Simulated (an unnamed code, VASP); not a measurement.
Two plane-wave programs on SiO2

```
Si O
1.0
     1.34359    2.32745   -0.00317
    -4.03123    2.32768    0.01394
    -0.01454   -1.54965    4.58138
Si O
2 4
Cartesian
  -0.0074 1.5527 2.2918
  -2.6948 1.5528 2.3003
  -1.3539 0.7773 1.3808
  -2.6977 3.1049 1.3862
  -0.0045 0.0006 3.2060
  -1.3483 2.3281 3.2113
```

Change from the starting cell: cell x2, atoms moved at random (sigma 0.15 Å) and cell strained at random (1.5 %), then relaxed without symmetry.

Alike in both runs: functional PBE; dispersion D3(BJ); k mesh 6 × 4 × 6; occupations gaussian, width 0.1 eV; no spin polarisation.

The unnamed code relaxed the structure, and its values are those at the end. VASP's run is a single point on that final structure, the one shown.

|  | VASP | unnamed code |
| --- | --- | --- |
| version | VASP 6.6.1 | unnamed code |
| potentials or method | VASP PAW PBE potentials, release 64 (Si, O), cutoff 520 eV | scalar-relativistic, plane waves, PAW |
| valence electrons in the cell | 32 | 32 |

```csv
,VASP,unnamed code,unnamed code less VASP
gap on the k mesh at the Fermi level (eV),6.17,6.19,+0.028
least direct gap on the mesh (eV),6.39,6.41,+0.018
pressure (GPa),0.5,0.0,-0.51
rms of the force components (eV/Å),0.006,0.000,-0.0061
```

Run times:

|  | unnamed code | VASP |
| --- | --- | --- |
| wall time | 73 s | not given |
| run on | 1 thread | 1 core |
| processor | AMD EPYC 7R43 (Zen 3) | Intel Xeon Platinum 8175M (Skylake/Cascade Lake) |
| launch command | `dft run input.yaml --threads 1 --pin off --max-ram 2560MiB --backend cpu --events-out ev --progress --plain --runs-dir out` | `mpirun -np 1 vasp_std > vasp.out` |

Each time is that of a single run on a shared host, so it is rough. The unnamed code's time covers its whole relaxation, of 9 steps. The unnamed code was a development build.
